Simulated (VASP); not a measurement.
# AlNi (Pm-3m) in VASP: further runs

AlNi is run at these levels: LDA; tasks: single point.

All numbers are computed with VASP 6.6.1; they aren't measurements. Logs are shortened: lines on timing, memory, paths and dates and some standing lists are left out, and cuts for length are marked.

## (1) The cell of the first run

It takes space group Pm-3m (No. 221, cubic). The conventional cell has a = 2.860 Å, b = 2.860 Å, c = 2.860 Å, α = 90.00°, β = 90.00°, γ = 90.00°. Ni (site symmetry m-3m) has 8 Al at 2.48 Å and 6 Ni at 2.86 Å within 3.3 Å. Al (site symmetry m-3m) has 8 Ni at 2.48 Å and 6 Al at 2.86 Å within 3.3 Å.

## (2) Single point, LDA

Input file INCAR:

```
SYSTEM = AlNi
PREC = Accurate
ENCUT = 600
EDIFF = 1E-6
ISMEAR = 0
SIGMA = 0.1
LREAL = .FALSE.
LASPH = .TRUE.
NELM = 120
ALGO = Normal
ISIF = 2
LWAVE = .FALSE.
LCHARG = .FALSE.
NBANDS = 14
GGA_COMPAT = .FALSE.
```

Input file KPOINTS:

```
Automatic mesh
0
G
  6 6 6
  0 0 0
```

Input file POSCAR:

```
AlNi
1.0
    2.8600000000      0.0000000000      0.0000000000
    0.0000000000      2.8600000000      0.0000000000
    0.0000000000      0.0000000000      2.8600000000
Ni Al
1 1
Direct
    0.0000000000      0.0000000000      0.0000000000
    0.5000000000      0.5000000000      0.5000000000
```

Potentials or basis: VASP PAW LDA potentials, release 64 (Ni, Al).

Started as:

```
> cat potpaw_LDA.64/Ni/POTCAR potpaw_LDA.64/Al/POTCAR > POTCAR
> mpirun -np 1 vasp_std > vasp.out
```

OUTCAR:

```text
SYSTEM = AlNi
   PREC = Accurate
   ENCUT = 600
   EDIFF = 1E-6
   ISMEAR = 0
   LREAL = .FALSE.
   LASPH = .TRUE.
   NELM = 120
   ISIF = 2

 ion  position               nearest neighbor table
   1  0.000  0.000  0.000-   2 2.48   2 2.48   2 2.48   2 2.48   2 2.48   2 2.48   2 2.48   2 2.48

   2  0.500  0.500  0.500-   1 2.48   1 2.48   1 2.48   1 2.48   1 2.48   1 2.48   1 2.48   1 2.48

  LATTYP: Found a simple cubic cell.
 ALAT       =     2.8600000000

  Lattice vectors:

 A1 = (   2.8600000000,   0.0000000000,   0.0000000000)
 A2 = (   0.0000000000,   2.8600000000,   0.0000000000)
 A3 = (   0.0000000000,   0.0000000000,   2.8600000000)

Analysis of symmetry for initial positions (statically):
=====================================================================
 Subroutine PRICEL returns:
 Original cell was already a primitive cell.

 Routine SETGRP: Setting up the symmetry group for a
 simple cubic supercell.

 Subroutine GETGRP returns: Found 48 space group operations
 (whereof 48 operations were pure point group operations)
 out of a pool of 48 trial point group operations.

The static configuration has the point symmetry O_h .

Analysis of symmetry for dynamics (positions and initial velocities):
=====================================================================
 Subroutine PRICEL returns:
 Original cell was already a primitive cell.

 Routine SETGRP: Setting up the symmetry group for a
 simple cubic supercell.

 Subroutine GETGRP returns: Found 48 space group operations
 (whereof 48 operations were pure point group operations)
 out of a pool of 48 trial point group operations.

The dynamic configuration has the point symmetry O_h .

 Subroutine INISYM returns: Found 48 space group operations
 (whereof 48 operations are pure point group operations),
 and found     1 'primitive' translations

----------------------------------------------------------------------------------------

                                     Primitive cell

  volume of cell :      23.3937

  direct lattice vectors                    reciprocal lattice vectors
     2.860000000  0.000000000  0.000000000     0.349650350  0.000000000  0.000000000
     0.000000000  2.860000000  0.000000000     0.000000000  0.349650350  0.000000000
     0.000000000  0.000000000  2.860000000     0.000000000  0.000000000  0.349650350

  length of vectors
     2.860000000  2.860000000  2.860000000     0.349650350  0.349650350  0.349650350

  position of ions in fractional coordinates (direct lattice)
     0.000000000  0.000000000  0.000000000
     0.500000000  0.500000000  0.500000000

  ion indices of the primitive-cell ions
   primitive index   ion index
                 1           1
                 2           2

----------------------------------------------------------------------------------------

 KPOINTS: Automatic mesh

Automatic generation of k-mesh.
 Grid dimensions read from file:
 generate k-points for:    6    6    6

 Generating k-lattice:

  Cartesian coordinates                     Fractional coordinates (reciprocal lattice)
     0.058275058  0.000000000  0.000000000     0.166666667  0.000000000  0.000000000
     0.000000000  0.058275058  0.000000000     0.000000000  0.166666667  0.000000000
     0.000000000  0.000000000  0.058275058     0.000000000  0.000000000  0.166666667

  Length of vectors
     0.058275058  0.058275058  0.058275058

  Shift w.r.t. Gamma in fractional coordinates (k-lattice)
     0.000000000  0.000000000  0.000000000

 Subroutine IBZKPT returns following result:
 ===========================================

 Found     20 irreducible k-points:

 Following reciprocal coordinates:
            Coordinates               Weight
  0.000000  0.000000  0.000000      1.000000
  0.166667  0.000000  0.000000      6.000000
  0.333333  0.000000  0.000000      6.000000
  0.500000  0.000000  0.000000      3.000000
  0.166667  0.166667  0.000000     12.000000
  0.333333  0.166667  0.000000     24.000000
[... 12 lines left out ...]
  0.500000  0.500000  0.333333      6.000000
  0.500000  0.500000  0.500000      1.000000
   k-points           NKPTS =     20   k-points in BZ     NKDIM =     20   number of bands    NBANDS=     14
   number of dos      NEDOS =    301   number of ions     NIONS =      2
   total plane-waves  NPLWV =  13824
   dimension x,y,z NGX =    24 NGY =   24 NGZ =   24
   dimension x,y,z NGXF=    48 NGYF=   48 NGZF=   48
   ions per type =               1   1
   NGX,Y,Z   is equivalent  to a cutoff of  13.95, 13.95, 13.95 a.u.
   NGXF,Y,Z  is equivalent  to a cutoff of  27.90, 27.90, 27.90 a.u.
 SYSTEM =  AlNi
   PREC   = accura    normal or accurate (medium, high low for compatibility)
   ISTART =      0    job   : 0-new  1-cont  2-samecut
   ICHARG =      2    charge: 1-file 2-atom 10-const
   ISPIN  =      1    spin polarized calculation?
   LNONCOLLINEAR =      F non collinear calculations
   LSORBIT =      F    spin-orbit coupling
   LASPH  =      T    aspherical Exc in radial PAW
   ENCUT  =  600.0 eV  44.10 Ry    6.64 a.u.   5.71  5.71  5.71*2*pi/ulx,y,z
   NELM   =    120;   NELMIN=  2; NELMDL= -5     # of ELM steps
   EDIFF  = 0.1E-05   stopping-criterion for ELM
   LREAL  =      F    real-space projection
   EDIFFG = 0.1E-04   stopping-criterion for IOM
   NSW    =      0    number of steps for IOM
   IBRION =     -1    ionic relax: 0-MD 1-quasi-New 2-CG
   NFREE  =      0    steps in history (QN), initial steepest desc. (CG)
   ISIF   =      2    stress and relaxation
   ISYM   =      2    0-nonsym 1-usesym 2-fastsym
   POTIM  = 0.5000    time-step for ionic-motion
   TEBEG  =    0.0;   TEEND  =   0.0 temperature during run
   PSTRESS=    0.0 pullay stress
   NELECT =      13.0000    total number of electrons
   NUPDOWN=      -1.0000    fix difference up-down
   EMIN   =  10.00;   EMAX   =-10.00  energy-range for DOS
   EFERMI =   0.00;   METHOD = LEGACY
   ISMEAR =     0;   SIGMA  =   0.10  broadening in eV -4-tet -1-fermi 0-gaus
   EFERMI_NEDOS =   21; number of points for ismear=-14 and -15
   IALGO  =     38    algorithm
   IMIX   =      4    mixing-type and parameters
     AMIX     =   0.40;   BMIX     =  1.00
     AMIX_MAG =   1.60;   BMIX_MAG =  1.00
  volume/ion in A,a.u.               =      11.70        78.93
  Fermi-wavevector in a.u.,A,eV,Ry     =   1.345932  2.543443 24.647417  1.811534
  Thomas-Fermi vector in A             =   2.473805
   LORBIT       =      0    0 simple, 1 ext, 2 COOP (PROOUT), +10 PAW based schemes
   GGA     = CA    functional components
   LHFCALC =     F    Hartree Fock is set to
   AEXX    =    0.0000 exact exchange contribution
   IVDW    =     0    specifies the selected vdW correction
   LEPSILON=     F    determine dielectric tensor
   LRPA    =     F    only Hartree local field effects (RPA)
 non-spin polarized calculation
 Gauss-broadening in eV      SIGMA  =   0.10
  energy-cutoff  :      600.00
  volume of cell :       23.39
 maximum number of plane-waves:       804
 NGX is ok and might be reduce to    24

 number of electron      13.0000010 magnetization

 Free energy of the ion-electron system (eV)
  ---------------------------------------------------
  ext. energy  EPLUGINS =         0.00000000
  ---------------------------------------------------
  free energy    TOTEN  =       -12.15977001 eV

  energy without entropy =      -12.15256994  energy(sigma->0) =      -12.15616997

 E-fermi :  10.0855     XC(G=0): -12.4083

 val. band max:       10.0719850960   @ k =   0.3333   0.1667   0.0000
 cond. band min:      10.3828398556   @ k =   0.3333   0.1667   0.1667
 fundamental gap:      0.3108547596
 Fermi energy:        10.0855030348

 k-point     1 :       0.0000    0.0000    0.0000
  band No.  band energies     occupation
      1      -1.2004      2.00000
      2       6.6730      2.00000
      3       6.6730      2.00000
      4       8.4105      2.00000
      5       8.4105      2.00000
      6       8.4105      2.00000
      7      15.6055      0.00000
      8      15.6055      0.00000
      9      15.6055      0.00000
     10      18.3333      0.00000
     11      18.3333      0.00000
     12      23.9963      0.00000
     13      31.1051      0.00000
     14      31.1051      0.00000

 k-point     2 :       0.1667    0.0000    0.0000
  band No.  band energies     occupation
      1      -0.6841      2.00000
      2       6.5969      2.00000
      3       6.7876      2.00000
      4       8.2068      2.00000
      5       8.2068      2.00000
      6       8.4334      2.00000
      7      12.4964      0.00000
      8      16.2670      0.00000
      9      16.2670      0.00000
     10      18.3550      0.00000
     11      20.8400      0.00000
     12      25.8987      0.00000
     13      27.7290      0.00000
     14      27.7290      0.00000

 k-point     3 :       0.3333    0.0000    0.0000
  band No.  band energies     occupation
      1       0.8191      2.00000
      2       5.5859      2.00000
      3       7.0282      2.00000
      4       7.8485      2.00000
      5       7.8485      2.00000
      6       8.4795      2.00000
      7       9.8713      1.99755
      8      18.0131      0.00000
      9      18.0131      0.00000
     10      18.4083      0.00000
     11      22.7914      0.00000
     12      23.8821      0.00000
     13      23.8821      0.00000
     14      26.9428      0.00000
[... 256 lines left out ...]
 k-point    19 :       0.5000    0.5000    0.3333
  band No.  band energies     occupation
      1       5.4783      2.00000
      2       6.0019      2.00000
      3       6.0019      2.00000
      4       8.2305      2.00000
      5       8.9766      2.00000
      6      10.5945      0.00000
      7      10.5945      0.00000
      8      11.8108      0.00000
      9      13.1085      0.00000
     10      16.4619      0.00000
     11      16.7972      0.00000
     12      16.7972      0.00000
     13      19.7893      0.00000
     14      34.4315      0.00000

 k-point    20 :       0.5000    0.5000    0.5000
  band No.  band energies     occupation
      1       5.8218      2.00000
      2       5.8218      2.00000
      3       5.8218      2.00000
      4       8.9844      2.00000
      5       8.9844      2.00000
      6      12.0556      0.00000
      7      12.0556      0.00000
      8      12.0556      0.00000
      9      13.8409      0.00000
     10      14.6223      0.00000
     11      14.6223      0.00000
     12      14.6223      0.00000
     13      17.8188      0.00000
     14      37.4610      0.00000

------------------------ aborting loop because EDIFF is reached ----------------------------------------

  FORCE on cell =-STRESS in cart. coord.  units (eV):
  Direction    XX          YY          ZZ          XY          YZ          ZX
  --------------------------------------------------------------------------------------
  -------------------------------------------------------------------------------------
  Total       -0.6474294     -0.6474294     -0.6474294     -0.0000000      0.0000000     -0.0000000
  in kB      -44.3409374    -44.3409374    -44.3409374     -0.0000000      0.0000000     -0.0000000
  external PRESSURE =     -44.3409374 kB  Pullay stress =       0.0000000 kB

 VOLUME and BASIS-vectors are now :
 -----------------------------------------------------------------------------
  energy-cutoff  :      600.00
  volume of cell :       23.39
      direct lattice vectors                 reciprocal lattice vectors
     2.860000000  0.000000000  0.000000000     0.349650350  0.000000000  0.000000000
     0.000000000  2.860000000  0.000000000     0.000000000  0.349650350  0.000000000
     0.000000000  0.000000000  2.860000000     0.000000000  0.000000000  0.349650350

 POSITION                                       TOTAL-FORCE (eV/Angst)
 -----------------------------------------------------------------------------------
      0.00000      0.00000      0.00000         0.000000      0.000000      0.000000
      1.43000      1.43000      1.43000         0.000000      0.000000      0.000000
 -----------------------------------------------------------------------------------
    total drift:                                0.000000      0.000000      0.000000

  FREE ENERGIE OF THE ION-ELECTRON SYSTEM (eV)
  ---------------------------------------------------
  free  energy   TOTEN  =       -12.1597700076 eV

  energy  without entropy=      -12.1525699356  energy(sigma->0) =      -12.15616997
```

Wall time 3.7 s (1 thread of Intel Xeon 8481C, shared host); peak memory 0.13 GiB.

What came out:

- Free energy: -12.1598 eV
- Pressure: -4.4 GPa
- Band gap on the k mesh: zero (an odd number of electrons rules out a gap without spin polarisation)

Caveat: the k points lie up to 0.37 Å⁻¹ apart, too coarse for converged energies and pressures of a metal. Spin polarisation is off, so any magnetic state and its effect on volume and gap are missing.

## (3) Single point, LDA

This run uses another cell than the first one, of 11.36 Å³/atom.

Input file INCAR:

```
SYSTEM = AlNi
PREC = Accurate ; ENCUT = 600
EDIFF = 1E-6 ; ISMEAR = 0
SIGMA = 0.1 ; LREAL = .False.
LASPH = .True. ; NELM = 120
ALGO = Normal ; ISIF = 2
LWAVE = .False. ; LCHARG = .False.
NBANDS = 14 ; GGA_COMPAT = .False.
```

Input file KPOINTS:

```
regular mesh
0
Gamma
  14 14 14
  0 0 0
```

Input file POSCAR:

```
AlNi
1.0
    2.8323626128      0.0000000000      0.0000000000
    0.0000000000      2.8323626128      0.0000000000
    0.0000000000      0.0000000000      2.8323626128
Ni Al
1 1
Direct
    0.0000000000      0.0000000000      0.0000000000
    0.5000000000      0.5000000000      0.5000000000
```

Potentials or basis: VASP PAW LDA potentials, release 64 (Ni, Al).

Started as:

```
> cat potpaw_LDA.64/Ni/POTCAR potpaw_LDA.64/Al/POTCAR > POTCAR
> mpirun -np 1 vasp_std > vasp.out
```

Run time: 12 s. Hardware: 1 thread of Intel Xeon 8481C, shared host; peak memory 0.16 GiB.

The run converged. Its results:

| Item | Value |
| --- | --- |
| Free energy | -12.1969 eV |
| Pressure | 0.4 GPa |
| Band gap on the k mesh | zero (an odd number of electrons rules out a gap without spin polarisation) |

Levels at points of the mesh, in eV from the Fermi level:
```
           k point  band 3  band 4  band 5  band 6  band 7  band 8  band 9  band 10  band 11  band 12
(0.00, 0.00, 0.00)   -3.47   -1.65   -1.65   -1.65    5.72    5.72    5.72     8.42     8.42    14.52
(0.50, 0.00, 0.00)   -2.96   -2.40   -2.40   -1.55   -0.67    8.45   10.26    10.26    11.36    11.36
(0.50, 0.50, 0.00)   -2.94   -2.94   -2.22   -2.22   -1.08    1.58    2.75    12.73    15.58    15.58
(0.50, 0.50, 0.50)   -4.33   -1.04   -1.04    2.02    2.02    2.02    4.09     4.75     4.75     4.75
```

Spin polarisation is off, so any magnetic state and its effect on volume and gap are missing.

The gap in the log of VASP goes by the Fermi energy; the results here count the filled bands.